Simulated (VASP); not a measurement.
A run of VASP 6.6.1 is set up as follows.

Contents of INCAR:

```
SYSTEM = Mg2ZnTeS2
PREC = Accurate ; ENCUT = 600
EDIFF = 1E-6 ; ISMEAR = 0
SIGMA = 0.15 ; LREAL = .FALSE.
LASPH = .TRUE. ; NELM = 120
ALGO = Normal ; ISIF = 2
LWAVE = .FALSE. ; LCHARG = .FALSE.
GGA = PE ; NBANDS = 26
GGA_COMPAT = .FALSE.
```

Contents of KPOINTS:

```
Automatic mesh
0
G
  3 3 2
  0 0 0
```

Contents of POSCAR:

```
Mg2ZnTeS2
1.0
    4.7062880928      0.0000000000      0.0000000000
   -2.3531440464      4.0757650459      0.0000000000
    0.0000000000      0.0000000000     10.2220963282
Mg Zn Te S
2 1 1 2
Direct
    0.0000000000      0.0000000000      0.2521077711
    0.0000000000      0.0000000000      0.7478922289
    0.0000000000      0.0000000000      0.5000000000
    0.0000000000      0.0000000000      0.0000000000
    0.3333333333      0.6666666667      0.5000000000
    0.6666666667      0.3333333333      0.5000000000
```

Potentials or basis: VASP PAW PBE potentials, release 64 (Mg, Zn, Te, S).

Run with:

```sh
$ cat potpaw_PBE.64/Mg/POTCAR potpaw_PBE.64/Zn/POTCAR potpaw_PBE.64/Te/POTCAR potpaw_PBE.64/S/POTCAR > POTCAR
$ mpirun -np 1 vasp_std > vasp.out
```

Question: What does it give for the largest force?

Answer: 0.046 eV/Å.

Question: What does it give for the band gap on the k mesh?

Answer: Zero (bands 17 and 18 overlap by 0.58 eV).

Forces on the atoms (eV/Å):
```
Mg   0.000  0.000  0.046
Mg   0.000  0.000 -0.046
Zn   0.000  0.000  0.000
Te   0.000  0.000  0.000
S    0.000  0.000  0.000
S    0.000  0.000  0.000
```

Caveat: the k points lie up to 0.51 Å⁻¹ apart, too coarse for converged energies and pressures of a metal; semilocal functionals underestimate gaps, and a narrow one can read as zero; spin-orbit coupling is left out, which moves the levels of the heavy elements.

Run time: the PBE single point behind this (6 atoms in its input) needed 66 s of wall time on one MPI rank of Intel Xeon 8481C. The host was shared with other jobs, which can slow a run.
